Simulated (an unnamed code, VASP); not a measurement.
P: VASP beside the unnamed code

The input INCAR:

```
PREC = Accurate ; ENCUT = 520
EDIFF = 1E-7 ; ISMEAR = 0
SIGMA = 0.05 ; LREAL = False
LASPH = True ; NELM = 100
ALGO = Normal ; ISIF = 2
LWAVE = False ; LCHARG = True
LDIPOL = True ; IDIPOL = 3
DIPOL = 0.5 0.5 0.390 ; GGA = PE
IVDW = 12 ; LELF = True
LVHAR = True ; LVACPOTAV = True
NBANDS = 30
```

KPOINTS

```
regular mesh
0
Gamma
  8 6 1
```

POSCAR

```
P
1.0
    3.2961869629      0.0000000000      0.0000000000
    0.0000000000      4.4391557027      0.0000000000
    0.0000000000      0.0000000000     21.7461973615
P
8
Direct
    0.5000000000      0.9174951453      0.2069327306
    0.0000000000      0.5825048547      0.2069327306
    0.5000000000      0.0825048547      0.3045635322
    0.0000000000      0.4174951453      0.3045635322
    0.5000000000      0.2075048547      0.4751680723
    1.0000000000      0.5424951453      0.4751680723
    0.5000000000      1.0424951453      0.5727988740
    1.0000000000      0.7075048547      0.5727988740
```

Input for the unnamed code:

```yaml
crystal:
  lattice:
    - [3.2961869629, 0.0, 0.0]
    - [0.0, 4.4391557027, 0.0]
    - [0.0, 0.0, 21.7461973615]
  atoms:
    - { symbol: P, position: [0.5, 0.9174951453, 0.2069327306] }
    - { symbol: P, position: [0.0, 0.5825048547, 0.2069327306] }
    - { symbol: P, position: [0.5, 0.0825048547, 0.3045635322] }
    - { symbol: P, position: [0.0, 0.4174951453, 0.3045635322] }
    - { symbol: P, position: [0.5, 0.2075048547, 0.4751680723] }
    - { symbol: P, position: [1.0, 0.5424951453, 0.4751680723] }
    - { symbol: P, position: [0.5, 1.0424951453, 0.572798874] }
    - { symbol: P, position: [1.0, 0.7075048547, 0.572798874] }
basis:
  ecutwfc: 420
kpoints:
  mp_grid: { grid: [8, 6, 1] }
hamiltonian:
  xc: pbe
  dispersion: d3bj
scf:
  occupations: { method: gaussian, width: 0.05 }
output:
  forces: true
  eigenvalues: true
efield:
  axis: 3
  dipole_correction: true
  ramp_width: 0.04
```

Alike in both runs: task single point; functional PBE; dispersion D3(BJ); k mesh 8 × 6 × 1; occupations gaussian, width 0.05 eV; no spin polarisation.

```csv
,VASP,unnamed code
version,VASP 6.6.1,unnamed code
potentials or method,"VASP PAW PBE potentials, release 64 (P)","scalar-relativistic, plane waves, PAW"
plane-wave cutoff (eV),520,420
valence electrons in the cell,40,40
```

VASP gave:

```
gap on the k mesh at the Fermi level (eV) : 0.32
least direct gap on the mesh (eV)         : 0.32
rms of the force components (eV/Å)        : 0.033
```

Task: Estimate the unnamed code's values.

Result: gap on the k mesh at the Fermi level (eV): 0.31; least direct gap on the mesh (eV): 0.31; rms of the force components (eV/Å): 0.038.

Atom by atom the forces differ by 0.031 eV/Å (rms over components).

Cost of the runs:

- unnamed code: 14 s of wall time on 1 thread of an Arm Neoverse V2, started by `dft run input.yaml --threads 1 --pin off --max-ram 3072MiB --backend cpu --events-out ev --progress --plain --runs-dir out`.

Each run was timed once on a shared host, so it is rough. A run may also have computed things that aren't shown. The unnamed code was a development build. These times show the scale of the cost.
